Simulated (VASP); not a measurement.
# Al15CdN16 (a cell with a defect) in VASP: a series of runs, part 2 of 2

VASP 6.6.1. Earlier steps stand in the parts before.

### Step 3. Single point, PBE

File INCAR:

```
SYSTEM = Al15CdN16
PREC = Accurate
ENCUT = 520
EDIFF = 1E-6
ISMEAR = 0
SIGMA = 0.01
LREAL = Auto
LASPH = .True.
NELM = 80
ALGO = Normal
ISIF = 2
LWAVE = .False.
LCHARG = .False.
GGA = PE
NBANDS = 90
NELECT = 138.0
```

File KPOINTS:

```
Automatic mesh
0
Gamma
  1 1 1
  0.25 0.25 0.25
```

File POSCAR:

```
Al15CdN16
1.0
    6.2595139092      0.0000000618      0.0000000000
   -3.1297570081      5.4208980298      0.0000000000
    0.0000000000      0.0000000000     10.0348065900
Al Cd N
15 1 16
Direct
    0.3339787934      0.1647951300      0.2486976802
    0.3345817141      0.1641294430      0.7536058309
    0.1661664254      0.3323771602      0.9959565325
    0.3350514456      0.6676790156      0.2478639575
    0.1716870898      0.8363676455      0.4970329030
    0.3343940109      0.6681573713      0.7543362310
    0.1648925711      0.8320892257      1.0010529810
    0.8310821110      0.1636992335      0.2478543119
    0.6625278575      0.3271075913      0.4970567204
    0.8306536843      0.1643907768      0.7542799632
    0.6665369163      0.3336087428      1.0010020641
    0.8335451384      0.6651356032      0.2510188484
    0.6653173071      0.8335387248      0.4979032964
    0.8334448658      0.6653083536      0.7476561319
    0.6668519803      0.8316903797      1.0005030882
    0.1611884074      0.3376687462      0.5059578161
    0.3441806863      0.1547498769      0.4319085391
    0.1676659762      0.3308732567      0.1865260757
    0.3342209307      0.1643858793      0.9428354441
    0.1676509851      0.3311795979      0.7215041967
    0.3521155838      0.7026261836      0.4305556401
    0.1644708610      0.8293108817      0.1874261380
    0.3341109423      0.6720784905      0.9434458225
    0.1688656195      0.8315974495      0.6897521141
    0.7962822025      0.1466990868      0.4305299479
    0.6693578481      0.3341977782      0.1873443127
    0.8264314504      0.1643759166      0.9433178738
    0.6671281944      0.3297246969      0.6897270907
    0.8326415854      0.6661179321      0.4405050577
    0.6697924460      0.8288444604      0.1867232136
    0.8318406481      0.6666600163      0.9375096082
    0.6671050938      0.8313848003      0.6911009359
```

Potentials or basis: VASP PAW PBE potentials, release 64 (Al, Cd, N).

Run with:

```
$ cat potpaw_PBE.64/Al/POTCAR potpaw_PBE.64/Cd/POTCAR potpaw_PBE.64/N/POTCAR > POTCAR
$ mpirun -np 1 vasp_std > vasp.out
```

OUTCAR:

```text
SYSTEM = Al15CdN16
   PREC = Accurate
   ENCUT = 520
   EDIFF = 1E-6
   ISMEAR = 0
   LREAL = Auto
   LASPH = .True.
   NELM = 80
   ISIF = 2
   GGA = PE
   NELECT = 138.0

 ion  position               nearest neighbor table
   1  0.334  0.165  0.249-  17 1.84  18 1.91  26 1.92  22 1.92   5 3.06   9 3.06  11 3.07   7 3.07
                             8 3.12   4 3.12   3 3.12  12 3.13  12 3.13   4 3.14   8 3.14  16 3.19
   2  0.335  0.164  0.754-  20 1.84  19 1.90  24 1.91  28 1.91   3 3.04  11 3.07   7 3.07   6 3.10
                            10 3.10  16 3.12   5 3.13   9 3.13  14 3.13  14 3.13  10 3.16   6 3.16
   3  0.166  0.332  0.996-  19 1.90  18 1.91  23 1.92  27 1.92  10 3.03   6 3.03   2 3.04   8 3.11
                             4 3.11   1 3.12   7 3.13  11 3.13  15 3.13  15 3.13  11 3.13   7 3.13
   4  0.335  0.668  0.248-  21 1.84  22 1.90  30 1.92  18 1.93  15 3.07   7 3.07   5 3.08  13 3.08
                             8 3.10   3 3.11   1 3.12  12 3.13  12 3.13   1 3.14  16 3.15   8 3.15
   5  0.172  0.836  0.497-  21 1.83  17 1.85  29 1.92  24 1.93   1 3.06   9 3.07  12 3.07   4 3.08
                            16 3.09  13 3.10  14 3.11   2 3.13   6 3.14  13 3.16  16 3.17   9 3.19
   6  0.334  0.668  0.754-  20 1.86  24 1.90  23 1.90  32 1.91   3 3.03  15 3.06   7 3.07  16 3.07
                             2 3.10  10 3.11  14 3.13  14 3.13  13 3.14   5 3.14  10 3.15   2 3.16
   7  0.165  0.832  0.001-  22 1.87  23 1.88  19 1.89  31 1.91   6 3.07   2 3.07   4 3.07   1 3.07
                            12 3.09  14 3.11  15 3.12  11 3.12   3 3.13   3 3.13  11 3.14  15 3.14
   8  0.831  0.164  0.248-  25 1.84  26 1.90  30 1.92  18 1.93  15 3.07  11 3.07   9 3.08  13 3.08
                             4 3.10   3 3.11   1 3.12  12 3.13  12 3.13   1 3.14  16 3.15   4 3.15
   9  0.663  0.327  0.497-  25 1.84  17 1.85  29 1.92  28 1.93   1 3.06   5 3.07  12 3.07   8 3.08
[... 17 lines left out ...]
  19  0.334  0.164  0.943-  11 1.89   7 1.89   3 1.90   2 1.90
  20  0.168  0.331  0.722-   2 1.84   6 1.86  10 1.86  16 2.16
  21  0.352  0.703  0.431-  13 1.83   5 1.83   4 1.84  16 2.12
  22  0.164  0.829  0.187-   7 1.87   4 1.90  12 1.90   1 1.92
[... 8 lines left out ...]
  31  0.832  0.667  0.938-  15 1.90  14 1.91  11 1.91   7 1.91
  32  0.667  0.831  0.691-  14 1.89   6 1.91  10 1.91  13 1.94

  LATTYP: Found a hexagonal cell.
 ALAT       =     6.2595139092
 C/A-ratio  =     1.6031287310

  Lattice vectors:

 A1 = (   6.2595139092,   0.0000000618,   0.0000000000)
 A2 = (  -3.1297570081,   5.4208980298,   0.0000000000)
 A3 = (   0.0000000000,   0.0000000000,  10.0348065900)

[... 203 lines left out ...]
 NGX is ok and might be reduce to    48

 number of electron     138.0000006 magnetization

 Free energy of the ion-electron system (eV)
  ---------------------------------------------------
  ext. energy  EPLUGINS =         0.00000000
  ---------------------------------------------------
  free energy    TOTEN  =      -225.44799739 eV

  energy without entropy =     -225.44799739  energy(sigma->0) =     -225.44799739

 E-fermi :   6.4696     XC(G=0): -11.0035

 val. band max:        6.3962222475   @ k =   0.5000   0.2500   0.2500
 cond. band min:      11.1969381896   @ k =  -0.2500   0.5000   0.2500
 fundamental gap:      4.8007159422
 Fermi energy:         6.4695782932

 k-point     1 :       0.2500    0.2500    0.2500
  band No.  band energies     occupation
      1      -8.8387      2.00000
      2      -8.3431      2.00000
      3      -8.2317      2.00000
      4      -8.1772      2.00000
      5      -7.8287      2.00000
      6      -7.7195      2.00000
[... 493 lines left out ...]
     80      12.7739      0.00000
     81      12.9764      0.00000
 [bands above 81 left out]

------------------------ aborting loop because EDIFF is reached ----------------------------------------

  FORCE on cell =-STRESS in cart. coord.  units (eV):
  Direction    XX          YY          ZZ          XY          YZ          ZX
  --------------------------------------------------------------------------------------
  -------------------------------------------------------------------------------------
  Total       19.4193312     17.7108587     29.0321339     -1.4418782     -0.1491031      0.2276576
  in kB       91.3742859     83.3353655    136.6056571     -6.7845070     -0.7015787      1.0712032
  external PRESSURE =     103.7717695 kB  Pullay stress =       0.0000000 kB

 VOLUME and BASIS-vectors are now :
 -----------------------------------------------------------------------------
  energy-cutoff  :      520.00
  volume of cell :      340.50
      direct lattice vectors                 reciprocal lattice vectors
     6.259513909  0.000000062  0.000000000     0.159756813  0.092235641  0.000000000
    -3.129757008  5.420898030  0.000000000    -0.000000002  0.184471279  0.000000000
     0.000000000  0.000000000 10.034806590     0.000000000  0.000000000  0.099653141

 POSITION                                       TOTAL-FORCE (eV/Angst)
 -----------------------------------------------------------------------------------
      1.57478      0.89334      2.49563         0.102957     -0.062955     -0.000997
      1.58063      0.88973      7.56229         0.141843     -0.082174     -0.004083
     -0.00014      1.80178      9.99423        -0.115915      0.064973     -0.004060
      0.00759      3.61942      2.48727         0.109398     -0.056748      0.005057
     -1.54295      4.53386      4.98763        -0.107207      0.120867     -0.026376
      0.00197      3.62201      7.56962         0.104551     -0.081733      0.006979
[... 24 lines left out ...]
      3.12043      3.61390      9.40773         0.171551     -0.094125     -0.005394
      1.57372      4.50685      6.93506        -0.159086      0.109190     -0.108626
 -----------------------------------------------------------------------------------
    total drift:                                0.003690     -0.012059     -0.005759

  FREE ENERGIE OF THE ION-ELECTRON SYSTEM (eV)
  ---------------------------------------------------
  free  energy   TOTEN  =      -225.4479973856 eV

  energy  without entropy=     -225.4479973856  energy(sigma->0) =     -225.44799739
```

Run time: 7.1 min. Hardware: 1 thread of Intel Xeon Platinum 8259CL at 2.50GHz (Skylake/Cascade Lake), shared host; peak memory 0.5 GiB.

What came out:

```
Free energy   : -225.4480 eV
Largest force : 0.420 eV/Å
```

Forces in eV/Å, atoms in the order of the input:
```
Al   0.103 -0.063 -0.001
Al   0.142 -0.082 -0.004
Al  -0.116  0.065 -0.004
Al   0.109 -0.057  0.005
Al  -0.107  0.121 -0.026
Al   0.105 -0.082  0.007
Al  -0.112  0.075 -0.001
Al   0.098 -0.071  0.003
Al  -0.161  0.032 -0.030
Al   0.122 -0.069  0.002
Al  -0.127  0.064 -0.002
Al   0.096 -0.057  0.005
Al  -0.071  0.032  0.059
Al   0.129 -0.085  0.006
Al  -0.108  0.063  0.013
Cd   0.053 -0.027  0.015
N    0.362 -0.212  0.024
N   -0.181  0.114  0.007
N    0.190 -0.111  0.047
N   -0.215  0.120  0.096
N   -0.084 -0.099 -0.061
N   -0.168  0.109 -0.011
N    0.181 -0.107 -0.038
N   -0.156  0.092  0.044
N    0.038  0.123 -0.056
N   -0.172  0.092  0.000
N    0.191 -0.100 -0.022
N   -0.163  0.103  0.049
N    0.157 -0.088 -0.001
N   -0.149  0.091 -0.011
N    0.172 -0.094 -0.005
N   -0.159  0.109 -0.109
```

Levels at points of the mesh, in eV from the Fermi level:
```
           k point  band 65  band 66  band 67  band 68  band 69  band 70  band 71  band 72  band 73  band 74
(0.25, 0.25, 0.25)    -1.34    -1.28    -0.90    -0.36    -0.09     4.78     5.08     5.31     5.40     5.56
```

Caveat: the k points lie up to 0.58 Å⁻¹ apart; the cell carries a net charge on a neutralising background, which shifts energy and pressure; the cell is charged against a uniform background, so pressure and absolute levels hang on convention.

### Step 4. Single point, PBE

File INCAR:

```
  PREC = Accurate
  ENCUT = 520
  EDIFF = 1E-6
  ISMEAR = -1
  SIGMA = 0.01
  LREAL = Auto
  LASPH = T
  NELM = 100
  ALGO = Normal
  ISIF = 2
  LWAVE = F
  LCHARG = T
  GGA = PE
  LELF = T
  LVHAR = T
  NELECT = 136.0
  NBANDS = 90
```

KPOINTS is that of step 3.

File POSCAR:

```
Al15CdN16
1.0
    6.2595139092      0.0000000618      0.0000000000
   -3.1297570081      5.4208980298      0.0000000000
    0.0000000000      0.0000000000     10.0348065900
Al Cd N
15 1 16
Direct
    0.3355182113      0.1621615939      0.2444304888
    0.3343471824      0.1621384222      0.7534596487
    0.1636024066      0.3323923282      1.0001439504
    0.3390916439      0.6685247006      0.2444572899
    0.1660482158      0.8324239731      0.5020025635
    0.3367384014      0.6738507557      0.7549182463
    0.1617474123      0.8291543653      0.9997085713
    0.8269900161      0.1575764700      0.2452311114
    0.6673693482      0.3331644737      0.5023964258
    0.8230562263      0.1602880284      0.7551385250
    0.6652239513      0.3338694573      1.0003132863
    0.8343377301      0.6627954615      0.2498311131
    0.6709249883      0.8278019854      0.5039473130
    0.8325430387      0.6641010410      0.7514825160
    0.6667958981      0.8290763685      0.9998975744
    0.1601505708      0.3394452668      0.4969396857
    0.3478074521      0.1534030331      0.4318519098
    0.1664997638      0.3289423084      0.1920888652
    0.3287755018      0.1653179329      0.9425964056
    0.1639415363      0.3330472701      0.7136251929
    0.3610942566      0.7090925730      0.4326958122
    0.1668032374      0.8282211936      0.1878478586
    0.3316255031      0.6677697816      0.9430531674
    0.1672699124      0.8316465605      0.6908041394
    0.7888575178      0.1368778572      0.4331317337
    0.6693178173      0.3310535159      0.1881408306
    0.8279078749      0.1648754163      0.9437680309
    0.6655813815      0.3298461675      0.6910957442
    0.8353150488      0.6639867289      0.4406883136
    0.6704918860      0.8258600713      0.1869593141
    0.8305945190      0.6647453329      0.9392094270
    0.6671157723      0.8298324654      0.6927222438
```

Run with:

```
$ cat potpaw_PBE.64/Al/POTCAR potpaw_PBE.64/Cd/POTCAR potpaw_PBE.64/N/POTCAR > POTCAR
$ mpirun -np 1 vasp_std > vasp.out
```

It took 11 min on 1 thread of Intel Xeon Platinum 8259CL at 2.50GHz (Skylake/Cascade Lake), shared host; peak memory 0.49 GiB.

The run converged. Its results:

```yaml
Free_energy: -237.4085 eV
Largest_force: 0.486 eV/Å
```

Forces in eV/Å, atoms in the order of the input:
```
Al   0.136 -0.115  0.029
Al   0.075 -0.021  0.011
Al  -0.098  0.016 -0.026
Al  -0.042 -0.005 -0.037
Al   0.016  0.313 -0.050
Al   0.058 -0.101  0.000
Al  -0.151  0.128  0.082
Al   0.065 -0.003 -0.141
Al  -0.282 -0.125 -0.031
Al   0.126 -0.006  0.057
Al  -0.112  0.055 -0.005
Al   0.219 -0.070 -0.090
Al   0.149 -0.159  0.292
Al   0.153 -0.074  0.044
Al  -0.080  0.090 -0.048
Cd   0.223 -0.180  0.146
N    0.354 -0.297  0.152
N   -0.196  0.146  0.035
N    0.238 -0.063  0.034
N   -0.043 -0.003  0.053
N   -0.313  0.036 -0.212
N   -0.195  0.034  0.035
N    0.177 -0.135  0.030
N   -0.157  0.064  0.007
N   -0.154  0.338 -0.202
N   -0.169  0.105  0.015
N    0.203 -0.113 -0.061
N   -0.157  0.090 -0.009
N    0.121 -0.082 -0.018
N   -0.178  0.126  0.062
N    0.170 -0.093 -0.032
N   -0.154  0.104 -0.126
```

Levels at points of the mesh, in eV from the Fermi level:
```tsv
k point	band 66	band 67	band 68	band 69	band 70	band 71
(0.25, 0.25, 0.25)	-0.62	-0.39	-0.01	0.01	5.50	5.67
```

Caveat: the k points lie up to 0.58 Å⁻¹ apart; the cell carries a net charge on a neutralising background, which shifts energy and pressure; the cell is charged against a uniform background, so pressure and absolute levels hang on convention.
